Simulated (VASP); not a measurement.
Input of a VASP 6.6.1 run:

Contents of INCAR:

```
SYSTEM = K2BrF
PREC = Accurate ; ENCUT = 520
EDIFF = 1E-6 ; ISMEAR = -1
SIGMA = 0.02 ; LREAL = .False.
LASPH = .True. ; NELM = 60
ALGO = Normal ; ISIF = 2
LWAVE = .False. ; LCHARG = .True.
GGA = PE ; LELF = .True.
LVHAR = .True. ; NBANDS = 24
```

File KPOINTS:

```
regular mesh
0
Gamma
  6 6 6
  0 0 0
```

File POSCAR:

```
K2BrF
1.0
    2.1217384262      1.2249862515      7.1334369714
   -2.1217384262      1.2249862515      7.1334369714
    0.0000000000     -2.4499725030      7.1334369714
F Br K
1 1 2
Direct
    1.0000000000      0.0000000000      0.0000000000
    0.5000000000      0.5000000000      0.5000000000
    0.2655093485      0.2655093485      0.2655093485
    0.7344906515      0.7344906515      0.7344906515
```

Potentials or basis: VASP PAW PBE potentials, release 64 (F, Br, K_sv).

Run with:

```console
$ cat potpaw_PBE.64/F/POTCAR potpaw_PBE.64/Br/POTCAR potpaw_PBE.64/K_sv/POTCAR > POTCAR
$ mpirun -np 1 vasp_std > vasp.out
```

Question: What does it give for the pressure?

Answer: 0.0 GPa.

Question: Predict the band gap on the k mesh.

Answer: 4.04 eV.

A k mesh can miss the band edges.

Run time: the PBE single point behind this (4 atoms in its input) took 2.7 min on one MPI rank of virtual AMD Turin. The host was shared, so the time is rough.
